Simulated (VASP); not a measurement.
# BP (P1) in VASP: a series of runs

BP is run at these levels: r2SCAN; tasks: single point.

Program: VASP 6.6.1. These are calculated values, not measurements. Logs are shortened: lines on timing, memory, paths and dates and some standing lists are left out, and cuts for length are marked.

### Step 1. The cell of the first run

The typed cell holds 16 atoms: a = 6.416 Å, b = 6.416 Å, c = 6.416 Å, α = 60.00°, β = 60.00°, γ = 60.00°.

### Step 2. Single point, r2SCAN

Contents of POSCAR:

```
BP
1.0
    0.0000000000      4.5366313447      4.5366313447
    4.5366313447      0.0000000000      4.5366313447
    4.5366313447      4.5366313447      0.0000000000
B P
8 8
Direct
   -0.0014102975      0.0058201776      0.0003273354
   -0.0034255594      0.0059902377      0.5003092223
    0.0106652924      0.4967777474     -0.0028284203
   -0.0065993901      0.5037480074      0.4996811131
    0.4995801571     -0.0057498611      0.0076667019
    0.5046955166     -0.0006538993      0.4988995861
    0.5028121808      0.4956577533      0.0011584587
    0.4974028808      0.4986683572      0.4923870445
    0.1241716501      0.1234817109      0.1289650746
    0.1234359721      0.1302108228      0.6228847542
    0.1273633355      0.6221948149      0.1273562818
    0.1243658471      0.6285386189      0.6239270474
    0.6291927386      0.1231234054      0.1258617808
    0.6185559916      0.1241054115      0.6304901771
    0.6322607640      0.6240161003      0.1196418573
    0.6193550427      0.6242390630      0.6217103145
```

Contents of INCAR.step1:

```
SYSTEM = BP
PREC = Accurate
ENCUT = 520
ISMEAR = -1
SIGMA = 0.02
LREAL = Auto
LASPH = .True.
NELM = 80
NBANDS = 46
GGA = PE
ALGO = Normal
EDIFF = 1E-4
LWAVE = .True.
LCHARG = .False.
```

Contents of INCAR.step2:

```
SYSTEM = BP
PREC = Accurate
ENCUT = 520
EDIFF = 1E-6
ISMEAR = -1
SIGMA = 0.02
LREAL = Auto
LASPH = .True.
NELM = 80
ALGO = Normal
ISIF = 2
LWAVE = .False.
LCHARG = .False.
METAGGA = R2SCAN
LMIXTAU = .True.
NBANDS = 46
ISTART = 1
```

Contents of KPOINTS:

```
regular mesh
0
Gamma
  4 4 4
  0 0 0
```

Potentials or basis: VASP PAW PBE potentials, release 64 (B, P).

Started as:

```console
cat potpaw_PBE.64/B/POTCAR potpaw_PBE.64/P/POTCAR > POTCAR
cp INCAR.step1 INCAR
mpirun -np 1 vasp_std > vasp.out
cp INCAR.step2 INCAR
mpirun -np 1 vasp_std > vasp.out
```

OUTCAR:

```text
SYSTEM = BP
   PREC = Accurate
   ENCUT = 520
   EDIFF = 1E-6
   ISMEAR = -1
   LREAL = Auto
   LASPH = .True.
   NELM = 80
   ISIF = 2
   METAGGA = R2SCAN
   ISTART = 1

 ion  position               nearest neighbor table
   1  0.999  0.006  0.000-  13 1.94   9 1.95  10 1.98  11 2.01
   2  0.997  0.006  0.500-   9 1.95  10 1.96  12 1.98  14 1.98
   3  0.011  0.497  0.997-  11 1.95  12 1.96   9 1.96  15 1.98
   4  0.993  0.504  0.500-  11 1.95  10 1.96  16 1.96  12 1.99
   5  0.500  0.994  0.008-  15 1.94   9 1.97  13 1.97  14 1.98
   6  0.505  0.999  0.499-  14 1.94  13 1.95  16 1.97  10 2.00
[... 8 lines left out ...]
  15  0.632  0.624  0.120-   5 1.94   8 1.95   7 1.97   3 1.98
  16  0.619  0.624  0.622-   4 1.96   6 1.97   8 1.97   7 1.99

  LATTYP: Found a face centered cubic cell.
 ALAT       =     9.0732626894

  Lattice vectors:

 A1 = (   0.0000000000,   4.5366313447,   4.5366313447)
 A2 = (   4.5366313447,   0.0000000000,   4.5366313447)
 A3 = (   4.5366313447,   4.5366313447,   0.0000000000)

Analysis of symmetry for initial positions (statically):
=====================================================================
 Subroutine PRICEL returns:
 Original cell was already a primitive cell.

 Routine SETGRP: Setting up the symmetry group for a
 face centered cubic supercell.

 Subroutine GETGRP returns: Found  1 space group operations
 (whereof  1 operations were pure point group operations)
 out of a pool of 48 trial point group operations.

The static configuration has the point symmetry C_1 .

Analysis of symmetry for dynamics (positions and initial velocities):
=====================================================================
 Subroutine PRICEL returns:
 Original cell was already a primitive cell.

 Routine SETGRP: Setting up the symmetry group for a
 face centered cubic supercell.

 Subroutine GETGRP returns: Found  1 space group operations
 (whereof  1 operations were pure point group operations)
 out of a pool of 48 trial point group operations.

The dynamic configuration has the point symmetry C_1 .

 Subroutine INISYM returns: Found  1 space group operations
 (whereof  1 operations are pure point group operations),
 and found     1 'primitive' translations

----------------------------------------------------------------------------------------

                                     Primitive cell

  volume of cell :     186.7370

  direct lattice vectors                    reciprocal lattice vectors
     0.000000000  4.536631345  4.536631345    -0.110213937  0.110213937  0.110213937
     4.536631345  0.000000000  4.536631345     0.110213937 -0.110213937  0.110213937
     4.536631345  4.536631345  0.000000000     0.110213937  0.110213937 -0.110213937

  length of vectors
     6.415765575  6.415765575  6.415765575     0.190896138  0.190896138  0.190896138

  position of ions in fractional coordinates (direct lattice)
     0.998589702  0.005820178  0.000327335
     0.996574441  0.005990238  0.500309222
     0.010665292  0.496777747  0.997171580
     0.993400610  0.503748007  0.499681113
     0.499580157  0.994250139  0.007666702
     0.504695517  0.999346101  0.498899586
[... 8 lines left out ...]
     0.632260764  0.624016100  0.119641857
     0.619355043  0.624239063  0.621710314

  ion indices of the primitive-cell ions
   primitive index   ion index
                 1           1
                 2           2
                 3           3
                 4           4
                 5           5
                 6           6
[... 8 lines left out ...]
                15          15
                16          16

----------------------------------------------------------------------------------------

 KPOINTS: regular mesh

Automatic generation of k-mesh.
 Grid dimensions read from file:
 generate k-points for:    4    4    4

 Generating k-lattice:

  Cartesian coordinates                     Fractional coordinates (reciprocal lattice)
    -0.027553484  0.027553484  0.027553484     0.250000000  0.000000000  0.000000000
     0.027553484 -0.027553484  0.027553484     0.000000000  0.250000000  0.000000000
     0.027553484  0.027553484 -0.027553484     0.000000000  0.000000000  0.250000000

  Length of vectors
     0.047724035  0.047724035  0.047724035

  Shift w.r.t. Gamma in fractional coordinates (k-lattice)
     0.000000000  0.000000000  0.000000000

 Subroutine IBZKPT returns following result:
 ===========================================

 Found     36 irreducible k-points:

 Following reciprocal coordinates:
            Coordinates               Weight
  0.000000  0.000000  0.000000      1.000000
  0.250000  0.000000  0.000000      2.000000
  0.000000  0.250000  0.000000      2.000000
  0.000000  0.000000  0.250000      2.000000
  0.250000  0.250000  0.250000      2.000000
  0.500000  0.000000  0.000000      1.000000
[... 16 lines left out ...]
  0.250000  0.500000  0.500000      2.000000
  0.500000  0.000000  0.250000      2.000000
 [... further k-points ...]
   k-points           NKPTS =     36   k-points in BZ     NKDIM =     36   number of bands    NBANDS=     46
   number of dos      NEDOS =    301   number of ions     NIONS =     16
   total plane-waves  NPLWV = 110592
   dimension x,y,z NGX =    48 NGY =   48 NGZ =   48
   dimension x,y,z NGXF=    96 NGYF=   96 NGZF=   96
   ions per type =               8   8
   NGX,Y,Z   is equivalent  to a cutoff of  12.44, 12.44, 12.44 a.u.
   NGXF,Y,Z  is equivalent  to a cutoff of  24.88, 24.88, 24.88 a.u.
 SYSTEM =  BP
   PREC   = accura    normal or accurate (medium, high low for compatibility)
   ISTART =      1    job   : 0-new  1-cont  2-samecut
   ICHARG =      0    charge: 1-file 2-atom 10-const
   ISPIN  =      1    spin polarized calculation?
   LNONCOLLINEAR =      F non collinear calculations
   LSORBIT =      F    spin-orbit coupling
   LASPH  =      T    aspherical Exc in radial PAW
   ENCUT  =  520.0 eV  38.22 Ry    6.18 a.u.  11.93 11.93 11.93*2*pi/ulx,y,z
   NELM   =     80;   NELMIN=  2; NELMDL=  0     # of ELM steps
   EDIFF  = 0.1E-05   stopping-criterion for ELM
   LREAL  =      T    real-space projection
   EDIFFG = 0.1E-04   stopping-criterion for IOM
   NSW    =      0    number of steps for IOM
   IBRION =     -1    ionic relax: 0-MD 1-quasi-New 2-CG
   NFREE  =      0    steps in history (QN), initial steepest desc. (CG)
   ISIF   =      2    stress and relaxation
   ISYM   =      2    0-nonsym 1-usesym 2-fastsym
   POTIM  = 0.5000    time-step for ionic-motion
   TEBEG  =    0.0;   TEEND  =   0.0 temperature during run
   PSTRESS=    0.0 pullay stress
   NELECT =      64.0000    total number of electrons
   NUPDOWN=      -1.0000    fix difference up-down
   EMIN   =  10.00;   EMAX   =-10.00  energy-range for DOS
   EFERMI =   0.00;   METHOD = LEGACY
   ISMEAR =    -1;   SIGMA  =   0.02  broadening in eV -4-tet -1-fermi 0-gaus
   EFERMI_NEDOS =   21; number of points for ismear=-14 and -15
   IALGO  =     38    algorithm
   IMIX   =      4    mixing-type and parameters
     AMIX     =   0.40;   BMIX     =  1.00
     AMIX_MAG =   1.60;   BMIX_MAG =  1.00
  volume/ion in A,a.u.               =      11.67        78.76
  Fermi-wavevector in a.u.,A,eV,Ry     =   1.145666  2.164995 17.858333  1.312550
  Thomas-Fermi vector in A             =   2.282353
   LORBIT       =      0    0 simple, 1 ext, 2 COOP (PROOUT), +10 PAW based schemes
   METAGGA = R2SCAN    functional components
   LHFCALC =     F    Hartree Fock is set to
   AEXX    =    0.0000 exact exchange contribution
   IVDW    =     0    specifies the selected vdW correction
   LEPSILON=     F    determine dielectric tensor
   LRPA    =     F    only Hartree local field effects (RPA)
 non-spin polarized calculation
  energy-cutoff  :      520.00
  volume of cell :      186.74
 maximum number of plane-waves:      5044
   NGX = 23   NGY = 23   NGZ = 23

 number of electron      64.0000000 magnetization

 Free energy of the ion-electron system (eV)
  ---------------------------------------------------
  ext. energy  EPLUGINS =         0.00000000
  ---------------------------------------------------
  free energy    TOTEN  =      -138.36752262 eV

  energy without entropy =     -138.36752262  energy(sigma->0) =     -138.36752262

 E-fermi :   7.8894     XC(G=0): -11.5054

 val. band max:        7.4277423591   @ k =   0.0000   0.0000   0.0000
 cond. band min:       8.8718441855   @ k =   0.0000   0.2500   0.2500
 fundamental gap:      1.4441018264
 Fermi energy:         7.8893769775

 k-point     1 :       0.0000    0.0000    0.0000
  band No.  band energies     occupation
      1      -8.8696      2.00000
      2      -5.3977      2.00000
      3      -5.3870      2.00000
      4      -5.3619      2.00000
      5      -5.3529      2.00000
      6      -3.7181      2.00000
[... 36 lines left out ...]
     43      11.5351      0.00000
     44      11.5402      0.00000

 k-point     2 :       0.2500    0.0000    0.0000
  band No.  band energies     occupation
      1      -8.5741      2.00000
      2      -6.3833      2.00000
      3      -5.3282      2.00000
      4      -5.2745      2.00000
      5      -5.2595      2.00000
      6      -4.3281      2.00000
[... 36 lines left out ...]
     43      11.6511      0.00000
     44      11.6799      0.00000

 k-point     3 :       0.0000    0.2500    0.0000
  band No.  band energies     occupation
      1      -8.5741      2.00000
      2      -6.3811      2.00000
      3      -5.3134      2.00000
      4      -5.2998      2.00000
      5      -5.2545      2.00000
      6      -4.3101      2.00000
[... 976 lines left out ...]
     43      13.2092      0.00000
     44      13.2593      0.00000

 k-point    24 :       0.5000    0.0000    0.2500
  band No.  band energies     occupation
      1      -7.7968      2.00000
      2      -7.0534      2.00000
      3      -6.2874      2.00000
      4      -5.6981      2.00000
      5      -5.5937      2.00000
      6      -4.6211      2.00000
[... 36 lines left out ...]
     43      13.2349      0.00000
     44      13.2826      0.00000

 [... further k-points ...]

 [bands above 44 left out]

------------------------ aborting loop because EDIFF is reached ----------------------------------------

  FORCE on cell =-STRESS in cart. coord.  units (eV):
  Direction    XX          YY          ZZ          XY          YZ          ZX
  --------------------------------------------------------------------------------------
  -------------------------------------------------------------------------------------
  Total       -0.4887670     -0.5409646     -0.5045057      0.1368778     -0.0973912      0.0742197
  in kB       -4.1935513     -4.6414001     -4.3285872      1.1743918     -0.8356026      0.6367941
  external PRESSURE =      -4.3878462 kB  Pullay stress =       0.0000000 kB

 VOLUME and BASIS-vectors are now :
 -----------------------------------------------------------------------------
  energy-cutoff  :      520.00
  volume of cell :      186.74
      direct lattice vectors                 reciprocal lattice vectors
     0.000000000  4.536631345  4.536631345    -0.110213937  0.110213937  0.110213937
     4.536631345  0.000000000  4.536631345     0.110213937 -0.110213937  0.110213937
     4.536631345  4.536631345  0.000000000     0.110213937  0.110213937 -0.110213937

 POSITION                                       TOTAL-FORCE (eV/Angst)
 -----------------------------------------------------------------------------------
      0.02789      4.53172      4.55664        -0.742266      0.278266     -0.176832
      2.29689      6.79081      4.54827         0.035703      0.192026     -0.390529
      6.77750      4.57218      2.30208         0.301452     -0.318159     -0.252793
      4.55219      6.77356      6.79201         0.063506      0.308131      0.152084
      4.54533      2.30119      6.77696         0.017480     -0.316252      0.392067
      6.79699      4.55294      6.82328         0.152166     -0.369297     -0.579141
[... 8 lines left out ...]
      3.37370      3.41110      5.69927        -0.207081      0.075990     -0.401625
      5.65241      5.63026      5.64173         0.185419      0.385779      0.093114
 -----------------------------------------------------------------------------------
    total drift:                               -0.001325     -0.000206      0.000362

  FREE ENERGIE OF THE ION-ELECTRON SYSTEM (eV)
  ---------------------------------------------------
  free  energy   TOTEN  =      -138.3675226161 eV

  energy  without entropy=     -138.3675226161  energy(sigma->0) =     -138.36752262
```

Wall time 39 min (1 thread of Oxide Virtual Turin-like, shared host); peak memory 0.41 GiB.

What came out:

| Quantity | Value |
| --- | --- |
| Free energy | -138.3675 eV |
| Pressure | -0.4 GPa |
| Largest force | 0.812 eV/Å |
| Band gap on the k mesh | 1.44 eV |

Forces in eV/Å, atoms in the order of the input:
```
B   -0.742  0.278 -0.177
B    0.036  0.192 -0.391
B    0.301 -0.318 -0.253
B    0.064  0.308  0.152
B    0.017 -0.316  0.392
B    0.152 -0.369 -0.579
B    0.023 -0.332  0.271
B    0.384  0.390  0.134
P   -0.093  0.011  0.271
P   -0.032  0.332 -0.007
P    0.215 -0.284  0.462
P   -0.232 -0.366 -0.161
P    0.107 -0.239 -0.238
P   -0.179  0.253  0.431
P   -0.207  0.076 -0.402
P    0.185  0.386  0.093
```

Levels at points of the mesh, in eV from the valence-band top:
```tsv
k point	band 29	band 30	band 31	band 32	band 33	band 34	band 35	band 36
(0.00, 0.00, 0.00)	-1.79	-0.06	-0.03	0.00	1.49	1.51	1.53	1.85
(0.50, 0.00, 0.00)	-1.29	-1.25	-1.19	-1.13	2.66	2.70	2.73	2.78
(0.00, 0.50, 0.00)	-1.29	-1.22	-1.19	-1.14	2.73	2.73	2.75	2.78
(0.00, 0.00, 0.50)	-1.27	-1.24	-1.17	-1.13	2.68	2.73	2.76	2.80
(0.50, 0.50, 0.50)	-1.29	-1.20	-1.19	-1.14	2.71	2.74	2.74	2.77
(0.50, 0.50, 0.00)	-2.13	-2.06	-2.04	-2.04	2.00	2.01	4.13	4.14
(0.00, 0.50, 0.50)	-2.12	-2.08	-2.04	-2.02	1.99	2.01	4.13	4.14
(0.50, 0.00, 0.50)	-2.11	-2.09	-2.06	-2.02	2.00	2.01	4.10	4.14
```

Caveat: the PAW data sets were made with another functional, which shifts forces and pressure a little.

### Step 3. Single point, r2SCAN

Contents of POSCAR:

```
BP
1.0
    0.0000000000      4.5366313447      4.5366313447
    4.5366313447      0.0000000000      4.5366313447
    4.5366313447      4.5366313447      0.0000000000
B P
8 8
Direct
   -0.0006403430      0.0011922944      0.0023422666
   -0.0043549935     -0.0019346954      0.5030721755
    0.0012161006      0.4945482296      0.0052953388
    0.0002378417      0.5091429796      0.4936737923
    0.5032802594      0.0014777485     -0.0042291292
    0.5016452357      0.0000234756      0.4981283089
    0.5040647622      0.5079978568     -0.0028483690
    0.5035799311      0.4965610668      0.4950947805
    0.1217423145      0.1249667334      0.1261365442
    0.1270790938      0.1239856090      0.6233975796
    0.1220793487      0.6235642231      0.1275874004
    0.1233799834      0.6251950587      0.6277678929
    0.6260114134      0.1293409042      0.1206966047
    0.6269936400      0.1248300682      0.6246560024
    0.6237246946      0.6249542413      0.1216367296
    0.6282965891      0.6248111836      0.6254638705
```

Contents of INCAR.step1:

```
SYSTEM = BP
PREC = Accurate
ENCUT = 520
ISMEAR = -1
SIGMA = 0.02
LREAL = Auto
LASPH = .TRUE.
NELM = 80
NBANDS = 46
GGA = PE
ALGO = Normal
EDIFF = 1E-4
LWAVE = .TRUE.
LCHARG = .FALSE.
```

Contents of INCAR.step2:

```
SYSTEM = BP
PREC = Accurate
ENCUT = 520
EDIFF = 1E-7
ISMEAR = -1
SIGMA = 0.02
LREAL = Auto
LASPH = .TRUE.
NELM = 80
ALGO = Normal
ISIF = 2
LWAVE = .FALSE.
LCHARG = .TRUE.
METAGGA = R2SCAN
LMIXTAU = .TRUE.
LELF = .TRUE.
LVHAR = .TRUE.
NBANDS = 46
ISTART = 1
```

Contents of KPOINTS:

```
regular mesh
0
G
  4 4 4
  0 0 0
```

Potentials or basis: VASP PAW PBE potentials, release 64 (B, P).

Started as:

```console
cat potpaw_PBE.64/B/POTCAR potpaw_PBE.64/P/POTCAR > POTCAR
cp INCAR.step1 INCAR
mpirun -np 1 vasp_std > vasp.out
cp INCAR.step2 INCAR
mpirun -np 1 vasp_std > vasp.out
```

It took 44 min on 1 thread of Oxide Virtual Turin-like, shared host; peak memory 0.41 GiB.

The run converged. Its results:

```yaml
Free_energy: -138.3204 eV
Pressure: -0.2 GPa
Largest_force: 1.401 eV/Å
Band_gap_on_the_k_mesh: 1.37 eV
```

Forces in eV/Å, atoms in the order of the input:
```
B   -0.487 -0.358 -0.070
B   -0.101  0.317  0.605
B    0.025 -0.631  0.119
B   -0.145  0.825 -0.825
B    0.375 -0.032 -0.360
B   -0.012 -0.051  0.046
B   -0.568 -0.503 -1.178
B    0.799  0.078  0.089
P   -0.223  0.634  0.167
P    0.397 -0.186  0.087
P   -0.099 -0.068  0.909
P   -0.360  0.235  0.170
P    0.164  0.175 -0.160
P   -0.101 -0.435 -0.300
P    0.606  0.726  0.717
P   -0.271 -0.725 -0.016
```

Stress tensor (GPa, compression positive):
```
-0.21  0.50  0.13
 0.50 -0.23  0.08
 0.13  0.08 -0.30
```

Levels at points of the mesh, in eV from the valence-band top:
```
           k point  band 30  band 31  band 32  band 33  band 34  band 35
(0.00, 0.00, 0.00)    -0.16    -0.07     0.00     1.39     1.43     1.50
(0.50, 0.00, 0.00)    -1.29    -1.26    -1.20     2.58     2.63     2.69
(0.00, 0.50, 0.00)    -1.28    -1.21    -1.20     2.60     2.63     2.65
(0.00, 0.00, 0.50)    -1.28    -1.15    -1.13     2.58     2.66     2.68
(0.50, 0.50, 0.50)    -1.32    -1.22    -1.11     2.62     2.64     2.70
(0.50, 0.50, 0.00)    -2.17    -2.12    -2.04     1.93     1.94     4.04
(0.00, 0.50, 0.50)    -2.14    -2.11    -2.05     1.91     1.96     4.03
(0.50, 0.00, 0.50)    -2.15    -2.12    -2.03     1.91     1.96     4.03
```

Caveat: the atoms stand as in a frame of molecular dynamics; the PAW data sets were made with another functional, which shifts forces and pressure a little. A k mesh can miss the band edges.
